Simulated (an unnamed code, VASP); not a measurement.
# Two plane-wave programs on Zr

```xyz
4
Lattice="3.2051 0.0000 0.0000 -1.6025 2.7757 0.0000 0.0000 0.0000 10.4677" Properties=species:S:1:pos:R:3 pbc="T T T"
Zr    0.0000    0.0000    0.0000
Zr    0.0000    0.0000    5.2339
Zr    0.0000    1.8504    2.6169
Zr    1.6025    0.9252    7.8508
```

Alike in both runs: task relaxation of cell and atoms; functional RPBE; k mesh 11 × 11 × 3; occupations fermi-dirac, width 0.1 eV; no spin polarisation.

```csv
,VASP,unnamed code
version,VASP 6.6.1,unnamed code
potentials or method,"VASP PAW PBE potentials, release 64 (Zr_sv)","plane waves (420 eV) with PAW, scalar-relativistic"
plane-wave cutoff (eV),600,420
valence electrons in the cell,48,48
```

The unnamed code gave:

- relaxed volume (Å³/atom): 24.02
- relaxed length of the cell vector where the two differ most in proportion (Å): 10.501

**Question.** Estimate VASP's values.

**Answer.** Relaxed volume (Å³/atom): 24.02; relaxed length of the cell vector where the two differ most in proportion (Å): 10.506.

VASP's potentials were made for PBE, not for RPBE.
